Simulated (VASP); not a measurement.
**HfO2: single point with r2SCAN**

HfO2:

```
Hf O
1.0
     0.00000    2.52918    2.52918
     2.52918    0.00000    2.52918
     2.52918    2.52918    0.00000
Hf O
1 2
Direct
  0.00000 0.00000 0.00000
  0.25000 0.25000 0.25000
  0.75000 0.75000 0.75000
```

```
Program             : VASP 6.6.1
Task                : single point
Functional          : r2SCAN
Potentials or basis : VASP PAW PBE potentials, release 64 (Hf_pv, O)
Cutoff              : 660 eV
k mesh              : 4 × 4 × 4
Occupations         : gaussian, width 0.01 eV
Spin                : no spin polarisation
```

- Pressure: -4.3 GPa
- Band gap on the k mesh: 4.32 eV

Levels at points of the mesh, in eV from the valence-band top:
```csv
k point,band 8,band 9,band 10,band 11,band 12,band 13,band 14,band 15
"(0.00, 0.00, 0.00)",-5.48,-0.64,-0.64,-0.64,4.43,4.43,6.52,11.09
"(0.50, 0.00, 0.00)",-3.08,-2.82,-1.90,-1.90,5.13,5.13,7.56,9.64
"(0.50, 0.50, 0.00)",-3.59,-1.56,-1.56,0.00,4.32,6.05,7.24,8.74
```

It took 54 s on 1 thread of AMD EPYC 7R43 64-Core Processor (Zen 3), with other jobs on the host, peak memory 0.14 GiB.

Caveat: the k points lie up to 0.54 Å⁻¹ apart; the PAW data sets were made with another functional, which shifts forces and pressure a little; spin-orbit coupling is left out, which moves the levels of the heavy elements. A k mesh can miss the band edges.
